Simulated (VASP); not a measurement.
A run of VASP 6.6.1 is set up as follows.

Contents of INCAR:

```
SYSTEM = Si
ALGO = Normal ; EDIFF = 1E-6
ENCUT = 500 ; GGA_COMPAT = .FALSE.
ISIF = 2 ; ISMEAR = 0
LASPH = .TRUE. ; LCHARG = .FALSE.
LREAL = .FALSE. ; LWAVE = .FALSE.
NBANDS = 11 ; NELM = 120
PREC = Accurate ; SIGMA = 0.02
```

The input KPOINTS:

```
k-points
0
G
  10 10 10
  0 0 0
```

POSCAR

```
Si
1.0
    0.0000000000      2.7007329252      2.7007329252
    2.7007329252      0.0000000000      2.7007329252
    2.7007329252      2.7007329252      0.0000000000
Si
2
Direct
    0.0000000000      0.0000000000      0.0000000000
    0.2500000000      0.2500000000      0.2500000000
```

Potentials or basis: VASP PAW LDA potentials, release 64 (Si).

Run with:

```bash
$ cat potpaw_LDA.64/Si/POTCAR > POTCAR
$ mpirun -np 1 vasp_std > vasp.out
```

Predict the band gap on the k mesh.

0.45 eV (least direct gap 2.53 eV).

What does it give for the pressure?

0.1 GPa.

A k mesh can miss the band edges.

Time and hardware: the LDA single point behind this (2 atoms in its input) took 11 s (wall time) on one MPI rank of Intel Xeon (Emerald Rapids). The host was shared, so the time is rough.
